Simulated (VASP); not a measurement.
# Bi (Fd-3m) in VASP: single point with PBE

Aim: the single point of Bi with PBE.

Program: VASP 6.6.1. These are calculated values, not measurements. Logs are shortened: lines on timing, memory, paths and dates and some standing lists are left out, and cuts for length are marked.

## 1. The cell of the first run

It takes space group Fd-3m (No. 227, cubic). The conventional cell has a = 7.296 Å, b = 7.296 Å, c = 7.296 Å, α = 90.00°, β = 90.00°, γ = 90.00°. Bi (site symmetry -43m) has 4 Bi at 3.16 Å within 4.2 Å.

This isn't the form of Bi at room conditions, which is rhombohedral.

## 2. Single point, PBE

Contents of INCAR:

```
ALGO = Normal
EDIFF = 1E-6
ENCUT = 500
GGA = PE
GGA_COMPAT = False
ISIF = 2
ISMEAR = -1
LASPH = True
LCHARG = False
LREAL = False
LWAVE = False
NBANDS = 22
NELM = 120
PREC = Accurate
SIGMA = 0.1
```

Contents of KPOINTS:

```
k-points
0
Gamma
  6 6 6
```

Contents of POSCAR:

```
Bi
1.0
   -3.6479280897      0.0000000000      3.6479280897
    0.0000000000      3.6479280897      3.6479280897
   -3.6479280897      3.6479280897      0.0000000000
Bi
2
Direct
    0.0000000000      0.0000000000      0.0000000000
    0.2500000000      0.2500000000      0.2500000000
```

Potentials or basis: VASP PAW PBE potentials, release 64 (Bi_d).

Launch:

```
$ cat potpaw_PBE.64/Bi_d/POTCAR > POTCAR
$ mpirun -np 1 vasp_std > vasp.out
```

OUTCAR:

```text
EDIFF = 1E-6
   ENCUT = 500
   GGA = PE
   ISIF = 2
   ISMEAR = -1
   LASPH = True
   LREAL = False
   NELM = 120
   PREC = Accurate

 ion  position               nearest neighbor table
   1  0.000  0.000  0.000-   2 3.16   2 3.16   2 3.16   2 3.16
   2  0.250  0.250  0.250-   1 3.16   1 3.16   1 3.16   1 3.16

  LATTYP: Found a face centered cubic cell.
 ALAT       =     7.2958561794

  Lattice vectors:

 A1 = (  -3.6479280897,   0.0000000000,   3.6479280897)
 A2 = (   0.0000000000,   3.6479280897,   3.6479280897)
 A3 = (  -3.6479280897,   3.6479280897,   0.0000000000)

Analysis of symmetry for initial positions (statically):
=====================================================================
 Subroutine PRICEL returns:
 Original cell was already a primitive cell.

 Routine SETGRP: Setting up the symmetry group for a
 face centered cubic supercell.

 Subroutine GETGRP returns: Found 48 space group operations
 (whereof 24 operations were pure point group operations)
 out of a pool of 48 trial point group operations.

The static configuration has the point symmetry T_d .
 The point group associated with its full space group is O_h .

Analysis of symmetry for dynamics (positions and initial velocities):
=====================================================================
 Subroutine PRICEL returns:
 Original cell was already a primitive cell.

 Routine SETGRP: Setting up the symmetry group for a
 face centered cubic supercell.

 Subroutine GETGRP returns: Found 48 space group operations
 (whereof 24 operations were pure point group operations)
 out of a pool of 48 trial point group operations.

The dynamic configuration has the point symmetry T_d .
 The point group associated with its full space group is O_h .

 Subroutine INISYM returns: Found 48 space group operations
 (whereof 24 operations are pure point group operations),
 and found     1 'primitive' translations

----------------------------------------------------------------------------------------

                                     Primitive cell

  volume of cell :      97.0887

  direct lattice vectors                    reciprocal lattice vectors
    -3.647928090  0.000000000  3.647928090    -0.137064105 -0.137064105  0.137064105
     0.000000000  3.647928090  3.647928090     0.137064105  0.137064105  0.137064105
    -3.647928090  3.647928090  0.000000000    -0.137064105  0.137064105 -0.137064105

  length of vectors
     5.158949379  5.158949379  5.158949379     0.237401994  0.237401994  0.237401994

  position of ions in fractional coordinates (direct lattice)
     0.000000000  0.000000000  0.000000000
     0.250000000  0.250000000  0.250000000

  ion indices of the primitive-cell ions
   primitive index   ion index
                 1           1
                 2           2

----------------------------------------------------------------------------------------

 KPOINTS: k-points

Automatic generation of k-mesh.
 Grid dimensions read from file:
 generate k-points for:    6    6    6

 Generating k-lattice:

  Cartesian coordinates                     Fractional coordinates (reciprocal lattice)
    -0.022844018 -0.022844018  0.022844018     0.166666667  0.000000000  0.000000000
     0.022844018  0.022844018  0.022844018     0.000000000  0.166666667  0.000000000
    -0.022844018  0.022844018 -0.022844018     0.000000000  0.000000000  0.166666667

  Length of vectors
     0.039566999  0.039566999  0.039566999

  Shift w.r.t. Gamma in fractional coordinates (k-lattice)
     0.000000000  0.000000000  0.000000000

 Subroutine IBZKPT returns following result:
 ===========================================

 Found     16 irreducible k-points:

 Following reciprocal coordinates:
            Coordinates               Weight
  0.000000  0.000000  0.000000      1.000000
  0.166667  0.000000  0.000000      8.000000
  0.333333  0.000000  0.000000      8.000000
  0.500000  0.000000  0.000000      4.000000
  0.166667  0.166667  0.000000      6.000000
  0.333333  0.166667  0.000000     24.000000
[... 8 lines left out ...]
 -0.333333  0.333333  0.166667     24.000000
 -0.333333  0.500000  0.166667     12.000000
   k-points           NKPTS =     16   k-points in BZ     NKDIM =     16   number of bands    NBANDS=     22
   number of dos      NEDOS =    301   number of ions     NIONS =      2
   total plane-waves  NPLWV =  64000
   dimension x,y,z NGX =    40 NGY =   40 NGZ =   40
   dimension x,y,z NGXF=    80 NGYF=   80 NGZF=   80
   ions per type =               2
   NGX,Y,Z   is equivalent  to a cutoff of  12.89, 12.89, 12.89 a.u.
   NGXF,Y,Z  is equivalent  to a cutoff of  25.78, 25.78, 25.78 a.u.
 SYSTEM =  unknown system
   PREC   = accura    normal or accurate (medium, high low for compatibility)
   ISTART =      0    job   : 0-new  1-cont  2-samecut
   ICHARG =      2    charge: 1-file 2-atom 10-const
   ISPIN  =      1    spin polarized calculation?
   LNONCOLLINEAR =      F non collinear calculations
   LSORBIT =      F    spin-orbit coupling
   LASPH  =      T    aspherical Exc in radial PAW
   ENCUT  =  500.0 eV  36.75 Ry    6.06 a.u.   9.41  9.41  9.41*2*pi/ulx,y,z
   NELM   =    120;   NELMIN=  2; NELMDL= -5     # of ELM steps
   EDIFF  = 0.1E-05   stopping-criterion for ELM
   LREAL  =      F    real-space projection
   EDIFFG = 0.1E-04   stopping-criterion for IOM
   NSW    =      0    number of steps for IOM
   IBRION =     -1    ionic relax: 0-MD 1-quasi-New 2-CG
   NFREE  =      0    steps in history (QN), initial steepest desc. (CG)
   ISIF   =      2    stress and relaxation
   ISYM   =      2    0-nonsym 1-usesym 2-fastsym
   POTIM  = 0.5000    time-step for ionic-motion
   TEBEG  =    0.0;   TEEND  =   0.0 temperature during run
   PSTRESS=    0.0 pullay stress
   NELECT =      30.0000    total number of electrons
   NUPDOWN=      -1.0000    fix difference up-down
   EMIN   =  10.00;   EMAX   =-10.00  energy-range for DOS
   EFERMI =   0.00;   METHOD = LEGACY
   ISMEAR =    -1;   SIGMA  =   0.10  broadening in eV -4-tet -1-fermi 0-gaus
   EFERMI_NEDOS =   21; number of points for ismear=-14 and -15
   IALGO  =     38    algorithm
   IMIX   =      4    mixing-type and parameters
     AMIX     =   0.40;   BMIX     =  1.00
     AMIX_MAG =   1.60;   BMIX_MAG =  1.00
  volume/ion in A,a.u.               =      48.54       327.59
  Fermi-wavevector in a.u.,A,eV,Ry     =   1.106774  2.091500 16.666441  1.224949
  Thomas-Fermi vector in A             =   2.243279
   LORBIT       =      0    0 simple, 1 ext, 2 COOP (PROOUT), +10 PAW based schemes
   GGA     = PE    functional components
   LHFCALC =     F    Hartree Fock is set to
   AEXX    =    0.0000 exact exchange contribution
   IVDW    =     0    specifies the selected vdW correction
   LEPSILON=     F    determine dielectric tensor
   LRPA    =     F    only Hartree local field effects (RPA)
 non-spin polarized calculation
  energy-cutoff  :      500.00
  volume of cell :       97.09
 maximum number of plane-waves:      2488
 NGX is ok and might be reduce to    40

 number of electron      29.9999990 magnetization

 Free energy of the ion-electron system (eV)
  ---------------------------------------------------
  ext. energy  EPLUGINS =         0.00000000
  ---------------------------------------------------
  free energy    TOTEN  =        -7.40734369 eV

  energy without entropy =       -7.38530326  energy(sigma->0) =       -7.39632347

 E-fermi :   3.5748     XC(G=0):  -7.8514

 val. band max:        3.2432827438   @ k =  -0.3333   0.3333   0.1667
 cond. band min:       3.7887823568   @ k =   0.1667   0.1667   0.0000
 fundamental gap:      0.5454996130
 Fermi energy:         3.5747604910

 k-point     1 :       0.0000    0.0000    0.0000
  band No.  band energies     occupation
      1     -19.2714      2.00000
      2     -19.2714      2.00000
      3     -19.2714      2.00000
      4     -19.2328      2.00000
      5     -19.2328      2.00000
      6     -19.0773      2.00000
[... 14 lines left out ...]
     21      10.4206      0.00000
     22      10.8844      0.00000

 k-point     2 :       0.1667    0.0000    0.0000
  band No.  band energies     occupation
      1     -19.2791      2.00000
      2     -19.2791      2.00000
      3     -19.2673      2.00000
      4     -19.2219      2.00000
      5     -19.2219      2.00000
      6     -19.0916      2.00000
[... 14 lines left out ...]
     21       9.7045      0.00000
     22      10.3487      0.00000

 k-point     3 :       0.3333    0.0000    0.0000
  band No.  band energies     occupation
      1     -19.2879      2.00000
      2     -19.2879      2.00000
      3     -19.2584      2.00000
      4     -19.2069      2.00000
      5     -19.2069      2.00000
      6     -19.1060      2.00000
[... 14 lines left out ...]
     21       9.8042      0.00000
     22      10.6562      0.00000

 k-point     4 :       0.5000    0.0000    0.0000
  band No.  band energies     occupation
      1     -19.2909      2.00000
      2     -19.2909      2.00000
      3     -19.2536      2.00000
      4     -19.2013      2.00000
      5     -19.2013      2.00000
      6     -19.1110      2.00000
[... 14 lines left out ...]
     21      10.5162      0.00000
     22      10.5162      0.00000

 k-point     5 :       0.1667    0.1667    0.0000
  band No.  band energies     occupation
      1     -19.2794      2.00000
      2     -19.2794      2.00000
      3     -19.2718      2.00000
      4     -19.2223      2.00000
      5     -19.2096      2.00000
      6     -19.1106      2.00000
[... 217 lines left out ...]
 k-point    14 :       0.5000    0.3333    0.1667
  band No.  band energies     occupation
      1     -19.3018      2.00000
      2     -19.2980      2.00000
      3     -19.2349      2.00000
      4     -19.1927      2.00000
      5     -19.1710      2.00000
      6     -19.1509      2.00000
[... 14 lines left out ...]
     21      10.9356      0.00000
     22      11.5643      0.00000

 k-point    15 :      -0.3333    0.3333    0.1667
  band No.  band energies     occupation
      1     -19.3085      2.00000
      2     -19.3010      2.00000
      3     -19.2167      2.00000
      4     -19.1787      2.00000
      5     -19.1657      2.00000
      6     -19.1555      2.00000
[... 14 lines left out ...]
     21      10.8195      0.00000
     22      11.5535      0.00000

 k-point    16 :      -0.3333    0.5000    0.1667
  band No.  band energies     occupation
      1     -19.3057      2.00000
      2     -19.3057      2.00000
      3     -19.1985      2.00000
      4     -19.1985      2.00000
      5     -19.1557      2.00000
      6     -19.1557      2.00000
[... 14 lines left out ...]
     21      11.6155      0.00000
     22      11.6155      0.00000

------------------------ aborting loop because EDIFF is reached ----------------------------------------

  FORCE on cell =-STRESS in cart. coord.  units (eV):
  Direction    XX          YY          ZZ          XY          YZ          ZX
  --------------------------------------------------------------------------------------
  -------------------------------------------------------------------------------------
  Total       -0.0633449     -0.0633449     -0.0633449      0.0000000     -0.0000000      0.0000000
  in kB       -1.0453295     -1.0453295     -1.0453295      0.0000000     -0.0000000      0.0000000
  external PRESSURE =      -1.0453295 kB  Pullay stress =       0.0000000 kB

 VOLUME and BASIS-vectors are now :
 -----------------------------------------------------------------------------
  energy-cutoff  :      500.00
  volume of cell :       97.09
      direct lattice vectors                 reciprocal lattice vectors
    -3.647928090  0.000000000  3.647928090    -0.137064105 -0.137064105  0.137064105
     0.000000000  3.647928090  3.647928090     0.137064105  0.137064105  0.137064105
    -3.647928090  3.647928090  0.000000000    -0.137064105  0.137064105 -0.137064105

 POSITION                                       TOTAL-FORCE (eV/Angst)
 -----------------------------------------------------------------------------------
      0.00000      0.00000      0.00000         0.000000     -0.000000     -0.000000
     -1.82396      1.82396      1.82396        -0.000000      0.000000      0.000000
 -----------------------------------------------------------------------------------
    total drift:                                0.000000     -0.000000      0.000000

  FREE ENERGIE OF THE ION-ELECTRON SYSTEM (eV)
  ---------------------------------------------------
  free  energy   TOTEN  =        -7.4073436864 eV

  energy  without entropy=       -7.3853032583  energy(sigma->0) =       -7.39632347
```

Wall time 31 s (1 thread of Intel Xeon 8481C, shared host); peak memory 0.25 GiB.

What came out:

| Property | Result |
| --- | --- |
| Free energy | -7.4073 eV |
| Pressure | -0.1 GPa |
| Band gap on the k mesh | zero (bands 15 and 16 overlap by 0.67 eV) |

Caveat: spin-orbit coupling is left out, which moves the levels of the heavy elements.

The gap in the log of VASP goes by the Fermi energy; the results here count the filled bands.